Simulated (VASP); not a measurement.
# Tl (P6_3/mmc) in VASP: further runs

The runs below take Tl through single point, with r2SCAN.

All numbers are computed with VASP 6.6.1; they aren't measurements. Logs are shortened: lines on timing, memory, paths and dates and some standing lists are left out, and cuts for length are marked.

## Step 1: The cell of the first run

The structure is hexagonal, space group P6_3/mmc (No. 194). Conventional cell: a = 3.539 Å, b = 3.539 Å, c = 5.562 Å, α = 90.00°, β = 90.00°, γ = 120.00°. Within 4.5 Å of Tl (site symmetry -6m2) lie 12 Tl at 3.45 to 3.54 Å.

## Step 2: Single point, r2SCAN

POSCAR reads:

```
Tl
1.0
    3.5390101918      0.0000000000      0.0000000000
   -1.7695050959      3.0648727304      0.0000000000
    0.0000000000      0.0000000000      5.5624920705
Tl
2
Direct
    0.3333333333      0.6666666667      0.2500000000
    0.6666666667      0.3333333333      0.7500000000
```

INCAR.step1 reads:

```
SYSTEM = Tl
PREC = Accurate ; ENCUT = 520
ISMEAR = -1 ; SIGMA = 0.1
LREAL = .FALSE. ; LASPH = .TRUE.
NELM = 60 ; NBANDS = 20
GGA = PE ; ALGO = Normal
EDIFF = 1E-4 ; LWAVE = .TRUE.
LCHARG = .FALSE.
```

INCAR.step2 reads:

```
SYSTEM = Tl
PREC = Accurate ; ENCUT = 520
EDIFF = 1E-7 ; ISMEAR = -1
SIGMA = 0.1 ; LREAL = .FALSE.
LASPH = .TRUE. ; NELM = 60
ALGO = Normal ; ISIF = 2
LWAVE = .FALSE. ; LCHARG = .TRUE.
METAGGA = R2SCAN ; LMIXTAU = .TRUE.
LELF = .TRUE. ; LVHAR = .TRUE.
NBANDS = 20 ; ISTART = 1
```

KPOINTS reads:

```
Automatic mesh
0
G
  6 6 4
  0 0 0
```

Potentials or basis: VASP PAW PBE potentials, release 64 (Tl_d).

On the command line:

```console
$ cat potpaw_PBE.64/Tl_d/POTCAR > POTCAR
$ cp INCAR.step1 INCAR
$ mpirun -np 1 vasp_std > vasp.out
$ cp INCAR.step2 INCAR
$ mpirun -np 1 vasp_std > vasp.out
```

OUTCAR:

```text
SYSTEM = Tl
   PREC = Accurate
   ENCUT = 520
   EDIFF = 1E-7
   ISMEAR = -1
   LREAL = .FALSE.
   LASPH = .TRUE.
   NELM = 60
   ISIF = 2
   METAGGA = R2SCAN
   ISTART = 1

 ion  position               nearest neighbor table
   1  0.333  0.667  0.250-   2 3.45   2 3.45   2 3.45   2 3.45   2 3.45   2 3.45
   2  0.667  0.333  0.750-   1 3.45   1 3.45   1 3.45   1 3.45   1 3.45   1 3.45

  LATTYP: Found a hexagonal cell.
 ALAT       =     3.5390101918
 C/A-ratio  =     1.5717649199

  Lattice vectors:

 A1 = (   3.5390101918,   0.0000000000,   0.0000000000)
 A2 = (  -1.7695050959,   3.0648727304,   0.0000000000)
 A3 = (   0.0000000000,   0.0000000000,   5.5624920705)

Analysis of symmetry for initial positions (statically):
=====================================================================
 Subroutine PRICEL returns:
 Original cell was already a primitive cell.

 Routine SETGRP: Setting up the symmetry group for a
 hexagonal supercell.

 Subroutine GETGRP returns: Found 24 space group operations
 (whereof 12 operations were pure point group operations)
 out of a pool of 24 trial point group operations.

The static configuration has the point symmetry D_3d.
 The point group associated with its full space group is D_6h.

Analysis of symmetry for dynamics (positions and initial velocities):
=====================================================================
 Subroutine PRICEL returns:
 Original cell was already a primitive cell.

 Routine SETGRP: Setting up the symmetry group for a
 hexagonal supercell.

 Subroutine GETGRP returns: Found 24 space group operations
 (whereof 12 operations were pure point group operations)
 out of a pool of 24 trial point group operations.

The dynamic configuration has the point symmetry D_3d.
 The point group associated with its full space group is D_6h.

 Subroutine INISYM returns: Found 24 space group operations
 (whereof 12 operations are pure point group operations),
 and found     1 'primitive' translations

----------------------------------------------------------------------------------------

                                     Primitive cell

  volume of cell :      60.3342

  direct lattice vectors                    reciprocal lattice vectors
     3.539010192  0.000000000  0.000000000     0.282564883  0.163138911  0.000000000
    -1.769505096  3.064872730  0.000000000     0.000000000  0.326277822  0.000000000
     0.000000000  0.000000000  5.562492071     0.000000000  0.000000000  0.179775537
[... 76 lines left out ...]
   LSORBIT =      F    spin-orbit coupling
   LASPH  =      T    aspherical Exc in radial PAW
   ENCUT  =  520.0 eV  38.22 Ry    6.18 a.u.   6.58  6.58 10.34*2*pi/ulx,y,z
   NELM   =     60;   NELMIN=  2; NELMDL=  0     # of ELM steps
   EDIFF  = 0.1E-06   stopping-criterion for ELM
   LREAL  =      F    real-space projection
   EDIFFG = 0.1E-05   stopping-criterion for IOM
   NSW    =      0    number of steps for IOM
   IBRION =     -1    ionic relax: 0-MD 1-quasi-New 2-CG
   NFREE  =      0    steps in history (QN), initial steepest desc. (CG)
   ISIF   =      2    stress and relaxation
   ISYM   =      2    0-nonsym 1-usesym 2-fastsym
   POTIM  = 0.5000    time-step for ionic-motion
   TEBEG  =    0.0;   TEEND  =   0.0 temperature during run
   PSTRESS=    0.0 pullay stress
   NELECT =      26.0000    total number of electrons
   NUPDOWN=      -1.0000    fix difference up-down
   EMIN   =  10.00;   EMAX   =-10.00  energy-range for DOS
   EFERMI =   0.00;   METHOD = LEGACY
   ISMEAR =    -1;   SIGMA  =   0.10  broadening in eV -4-tet -1-fermi 0-gaus
   EFERMI_NEDOS =   21; number of points for ismear=-14 and -15
   IALGO  =     38    algorithm
   IMIX   =      4    mixing-type and parameters
     AMIX     =   0.40;   BMIX     =  1.00
     AMIX_MAG =   1.60;   BMIX_MAG =  1.00
  volume/ion in A,a.u.               =      30.17       203.58
  Fermi-wavevector in a.u.,A,eV,Ry     =   1.236549  2.336739 20.804041  1.529054
  Thomas-Fermi vector in A             =   2.371153
   LORBIT       =      0    0 simple, 1 ext, 2 COOP (PROOUT), +10 PAW based schemes
   METAGGA = R2SCAN    functional components
   LHFCALC =     F    Hartree Fock is set to
   AEXX    =    0.0000 exact exchange contribution
   IVDW    =     0    specifies the selected vdW correction
   LEPSILON=     F    determine dielectric tensor
   LRPA    =     F    only Hartree local field effects (RPA)
 non-spin polarized calculation
  energy-cutoff  :      520.00
  volume of cell :       60.33
 maximum number of plane-waves:      1665
 NGX is ok and might be reduce to    28

 number of electron      26.0000004 magnetization

 Free energy of the ion-electron system (eV)
  ---------------------------------------------------
  ext. energy  EPLUGINS =         0.00000000
  ---------------------------------------------------
  free energy    TOTEN  =      -106.33183643 eV

  energy without entropy =     -106.29019579  energy(sigma->0) =     -106.31101611

 E-fermi :   6.1209     XC(G=0): -10.5277

 val. band max:        6.1164330256   @ k =   0.1667   0.0000   0.2500
 cond. band min:       6.3157518611   @ k =   0.3333   0.3333   0.5000
 fundamental gap:      0.1993188355
 Fermi energy:         6.1209241799

 k-point     1 :       0.0000    0.0000    0.0000
  band No.  band energies     occupation
      1      -6.2730      2.00000
      2      -6.0740      2.00000
      3      -6.0701      2.00000
      4      -6.0701      2.00000
      5      -6.0205      2.00000
      6      -6.0205      2.00000
[... 472 lines left out ...]
     19      17.4133      0.00000
     20      17.4133      0.00000

------------------------ aborting loop because EDIFF is reached ----------------------------------------

  FORCE on cell =-STRESS in cart. coord.  units (eV):
  Direction    XX          YY          ZZ          XY          YZ          ZX
  --------------------------------------------------------------------------------------
  -------------------------------------------------------------------------------------
  Total       -0.2422231     -0.2422231      0.3406050      0.0000000      0.0000000      0.0000000
  in kB       -6.4322436     -6.4322436      9.0447790      0.0000000      0.0000000      0.0000000
  external PRESSURE =      -1.2732360 kB  Pullay stress =       0.0000000 kB

 VOLUME and BASIS-vectors are now :
 -----------------------------------------------------------------------------
  energy-cutoff  :      520.00
  volume of cell :       60.33
      direct lattice vectors                 reciprocal lattice vectors
     3.539010192  0.000000000  0.000000000     0.282564883  0.163138911  0.000000000
    -1.769505096  3.064872730  0.000000000     0.000000000  0.326277822  0.000000000
     0.000000000  0.000000000  5.562492071     0.000000000  0.000000000  0.179775537

 POSITION                                       TOTAL-FORCE (eV/Angst)
 -----------------------------------------------------------------------------------
     -0.00000      2.04325      1.39062        -0.000000      0.000000      0.000000
      1.76951      1.02162      4.17187         0.000000     -0.000000      0.000000
 -----------------------------------------------------------------------------------
    total drift:                               -0.000000      0.000000     -0.000000

  FREE ENERGIE OF THE ION-ELECTRON SYSTEM (eV)
  ---------------------------------------------------
  free  energy   TOTEN  =      -106.3318364294 eV

  energy  without entropy=     -106.2901957874  energy(sigma->0) =     -106.31101611
```

OSZICAR.step1:

```text
N       E                     dE             d eps       ncg     rms          rms(c)
DAV:   1     0.128486785107E+03    0.12849E+03   -0.13991E+04   848   0.122E+03
DAV:   2    -0.185925200215E+01   -0.13035E+03   -0.12754E+03   924   0.270E+02
DAV:   3    -0.445562705009E+01   -0.25964E+01   -0.25886E+01   964   0.334E+01
DAV:   4    -0.447193727079E+01   -0.16310E-01   -0.16309E-01   884   0.289E+00
DAV:   5    -0.447217717028E+01   -0.23990E-03   -0.23990E-03   948   0.347E-01    0.273E+00
DAV:   6    -0.443242158420E+01    0.39756E-01   -0.69451E-02   892   0.200E+00    0.194E+00
DAV:   7    -0.442580693393E+01    0.66147E-02   -0.30850E-02   924   0.133E+00    0.673E-01
DAV:   8    -0.442532443216E+01    0.48250E-03   -0.24585E-03   880   0.364E-01    0.357E-02
DAV:   9    -0.442533243474E+01   -0.80026E-05   -0.17008E-05   484   0.355E-02
   1 F= -.44253324E+01 E0= -.44040031E+01  d E =-.426586E-01
```

Run time: 72 s. Hardware: 1 thread of Intel Xeon 8481C, shared host; peak memory 0.19 GiB.

What came out:

```
Free energy            : -106.3318 eV
Pressure               : -0.1 GPa
Band gap on the k mesh : zero (bands 13 and 14 overlap by 5.68 eV)
```

Caveat: the PAW data sets were made with another functional, which shifts forces and pressure a little; spin-orbit coupling is left out, which moves the levels of the heavy elements.

## Step 3: Single point, r2SCAN

POSCAR is that of step 2.

INCAR.step1 reads:

```
PREC     = Accurate       # precision mode
ENCUT    = 520            # plane-wave cutoff, eV
ISMEAR   = -1             # smearing method
SIGMA    = 0.1            # smearing width, eV
LREAL    = F              # projectors in reciprocal space
LASPH    = T              # aspherical terms in the spheres
NELM     = 60             # most SCF steps
NBANDS   = 20             # bands
GGA      = PE             # functional
ALGO     = Normal         # electronic algorithm
EDIFF    = 1E-4           # SCF threshold, eV
LWAVE    = T              # write WAVECAR
LCHARG   = F              # write CHGCAR
```

INCAR.step2 reads:

```
PREC     = Accurate       # precision mode
ENCUT    = 520            # plane-wave cutoff, eV
EDIFF    = 1E-6           # SCF threshold, eV
ISMEAR   = -1             # smearing method
SIGMA    = 0.1            # smearing width, eV
LREAL    = F              # projectors in reciprocal space
LASPH    = T              # aspherical terms in the spheres
NELM     = 60             # most SCF steps
ALGO     = Normal         # electronic algorithm
ISIF     = 2              # what is computed and relaxed
LWAVE    = F              # write WAVECAR
LCHARG   = T              # write CHGCAR
METAGGA  = R2SCAN         # meta-GGA
LMIXTAU  = T            
LELF     = T              # ELF
LVHAR    = T            
NBANDS   = 20             # bands
ISTART   = 1
```

KPOINTS reads:

```
regular mesh
0
Gamma
  4 4 2
```

Potentials or basis: VASP PAW PBE potentials, release 64 (Tl_d).

On the command line:

```console
$ cat potpaw_PBE.64/Tl_d/POTCAR > POTCAR
$ cp INCAR.step1 INCAR
$ mpirun -np 1 vasp_std > vasp.out
$ cp INCAR.step2 INCAR
$ mpirun -np 1 vasp_std > vasp.out
```

OUTCAR:

```text
PREC = Accurate
   ENCUT = 520
   EDIFF = 1E-6
   ISMEAR = -1
   LREAL = F
   LASPH = T
   NELM = 60
   ISIF = 2
   METAGGA = R2SCAN
   ISTART = 1

 ion  position               nearest neighbor table
   1  0.333  0.667  0.250-   2 3.45   2 3.45   2 3.45   2 3.45   2 3.45   2 3.45
   2  0.667  0.333  0.750-   1 3.45   1 3.45   1 3.45   1 3.45   1 3.45   1 3.45

  LATTYP: Found a hexagonal cell.
 ALAT       =     3.5390101918
 C/A-ratio  =     1.5717649199

  Lattice vectors:

 A1 = (   3.5390101918,   0.0000000000,   0.0000000000)
 A2 = (  -1.7695050959,   3.0648727304,   0.0000000000)
 A3 = (   0.0000000000,   0.0000000000,   5.5624920705)

Analysis of symmetry for initial positions (statically):
=====================================================================
 Subroutine PRICEL returns:
 Original cell was already a primitive cell.

 Routine SETGRP: Setting up the symmetry group for a
 hexagonal supercell.

 Subroutine GETGRP returns: Found 24 space group operations
 (whereof 12 operations were pure point group operations)
 out of a pool of 24 trial point group operations.

The static configuration has the point symmetry D_3d.
 The point group associated with its full space group is D_6h.

Analysis of symmetry for dynamics (positions and initial velocities):
=====================================================================
 Subroutine PRICEL returns:
 Original cell was already a primitive cell.

 Routine SETGRP: Setting up the symmetry group for a
 hexagonal supercell.

 Subroutine GETGRP returns: Found 24 space group operations
 (whereof 12 operations were pure point group operations)
 out of a pool of 24 trial point group operations.

The dynamic configuration has the point symmetry D_3d.
 The point group associated with its full space group is D_6h.
[... 92 lines left out ...]
   PSTRESS=    0.0 pullay stress
   NELECT =      26.0000    total number of electrons
   NUPDOWN=      -1.0000    fix difference up-down
   EMIN   =  10.00;   EMAX   =-10.00  energy-range for DOS
   EFERMI =   0.00;   METHOD = LEGACY
   ISMEAR =    -1;   SIGMA  =   0.10  broadening in eV -4-tet -1-fermi 0-gaus
   EFERMI_NEDOS =   21; number of points for ismear=-14 and -15
   IALGO  =     38    algorithm
   IMIX   =      4    mixing-type and parameters
     AMIX     =   0.40;   BMIX     =  1.00
     AMIX_MAG =   1.60;   BMIX_MAG =  1.00
  volume/ion in A,a.u.               =      30.17       203.58
  Fermi-wavevector in a.u.,A,eV,Ry     =   1.236549  2.336739 20.804041  1.529054
  Thomas-Fermi vector in A             =   2.371153
   LORBIT       =      0    0 simple, 1 ext, 2 COOP (PROOUT), +10 PAW based schemes
   METAGGA = R2SCAN    functional components
   LHFCALC =     F    Hartree Fock is set to
   AEXX    =    0.0000 exact exchange contribution
   IVDW    =     0    specifies the selected vdW correction
   LEPSILON=     F    determine dielectric tensor
   LRPA    =     F    only Hartree local field effects (RPA)
 non-spin polarized calculation
  energy-cutoff  :      520.00
  volume of cell :       60.33
 maximum number of plane-waves:      1665
 NGX is ok and might be reduce to    28

 number of electron      26.0000004 magnetization

 Free energy of the ion-electron system (eV)
  ---------------------------------------------------
  ext. energy  EPLUGINS =         0.00000000
  ---------------------------------------------------
  free energy    TOTEN  =      -106.32089408 eV

  energy without entropy =     -106.28544478  energy(sigma->0) =     -106.30316943

 E-fermi :   6.0059     XC(G=0): -10.5018

 val. band max:        5.9243821653   @ k =   0.2500   0.2500   0.0000
 cond. band min:       6.3939820063   @ k =   0.2500   0.2500   0.0000
 fundamental gap:      0.4695998409
 Fermi energy:         6.0058821181

 k-point     1 :       0.0000    0.0000    0.0000
  band No.  band energies     occupation
      1      -6.2360      2.00000
      2      -6.0433      2.00000
      3      -6.0433      2.00000
      4      -6.0369      2.00000
      5      -5.9935      2.00000
      6      -5.9935      2.00000
[... 173 lines left out ...]
     19      18.0095      0.00000
     20      18.0095      0.00000

------------------------ aborting loop because EDIFF is reached ----------------------------------------

  FORCE on cell =-STRESS in cart. coord.  units (eV):
  Direction    XX          YY          ZZ          XY          YZ          ZX
  --------------------------------------------------------------------------------------
  -------------------------------------------------------------------------------------
  Total        0.7732931      0.7732931     -0.0321763      0.0000000      0.0000000     -0.0000000
  in kB       20.5348260     20.5348260     -0.8544422      0.0000000      0.0000000     -0.0000000
  external PRESSURE =      13.4050700 kB  Pullay stress =       0.0000000 kB

 VOLUME and BASIS-vectors are now :
 -----------------------------------------------------------------------------
  energy-cutoff  :      520.00
  volume of cell :       60.33
      direct lattice vectors                 reciprocal lattice vectors
     3.539010192  0.000000000  0.000000000     0.282564883  0.163138911  0.000000000
    -1.769505096  3.064872730  0.000000000     0.000000000  0.326277822  0.000000000
     0.000000000  0.000000000  5.562492071     0.000000000  0.000000000  0.179775537

 POSITION                                       TOTAL-FORCE (eV/Angst)
 -----------------------------------------------------------------------------------
     -0.00000      2.04325      1.39062         0.000000     -0.000000      0.000000
      1.76951      1.02162      4.17187        -0.000000      0.000000      0.000000
 -----------------------------------------------------------------------------------
    total drift:                               -0.000000      0.000000     -0.000000

  FREE ENERGIE OF THE ION-ELECTRON SYSTEM (eV)
  ---------------------------------------------------
  free  energy   TOTEN  =      -106.3208940797 eV

  energy  without entropy=     -106.2854447825  energy(sigma->0) =     -106.30316943
```

OUTCAR.step1:

```text
PREC = Accurate
   ENCUT = 520
   ISMEAR = -1
   LREAL = F
   LASPH = T
   NELM = 60
[... 387 lines left out ...]
 -----------------------------------------------------------------------------------
     -0.00000      2.04325      1.39062        -0.000000      0.000000      0.000000
      1.76951      1.02162      4.17187         0.000000     -0.000000      0.000000
 -----------------------------------------------------------------------------------
    total drift:                               -0.000000      0.000000     -0.000000

  FREE ENERGIE OF THE ION-ELECTRON SYSTEM (eV)
  ---------------------------------------------------
  free  energy   TOTEN  =        -4.4054339824 eV

  energy  without entropy=       -4.3673657400  energy(sigma->0) =       -4.38639986
```

OSZICAR.step1:

```text
N       E                     dE             d eps       ncg     rms          rms(c)
DAV:   1     0.130950298176E+03    0.13095E+03   -0.13838E+04   320   0.122E+03
DAV:   2    -0.172471985365E+01   -0.13268E+03   -0.12991E+03   356   0.275E+02
DAV:   3    -0.443118011319E+01   -0.27065E+01   -0.26998E+01   364   0.340E+01
DAV:   4    -0.444829497854E+01   -0.17115E-01   -0.17114E-01   344   0.294E+00
DAV:   5    -0.444854129458E+01   -0.24632E-03   -0.24632E-03   356   0.349E-01    0.235E+00
DAV:   6    -0.441249053472E+01    0.36051E-01   -0.61078E-02   352   0.187E+00    0.167E+00
DAV:   7    -0.440586548546E+01    0.66250E-02   -0.24339E-02   340   0.118E+00    0.642E-01
DAV:   8    -0.440542989429E+01    0.43559E-03   -0.15928E-03   344   0.298E-01    0.310E-02
DAV:   9    -0.440543398240E+01   -0.40881E-05   -0.12445E-05   184   0.300E-02
   1 F= -.44054340E+01 E0= -.43863999E+01  d E =-.380682E-01
```

Wall time 40 s (1 thread of Intel Xeon 8481C, shared host); peak memory 0.18 GiB.

Results:

| Property | Result |
| --- | --- |
| Free energy | -106.3209 eV |
| Pressure | 1.3 GPa |
| Band gap on the k mesh | zero (bands 13 and 14 overlap by 5.67 eV) |

Caveat: the k points lie up to 0.56 Å⁻¹ apart, too coarse for converged energies and pressures of a metal; the PAW data sets were made with another functional, which shifts forces and pressure a little; spin-orbit coupling is left out, which moves the levels of the heavy elements.

The gap in the log of VASP goes by the Fermi energy; the results here count the filled bands.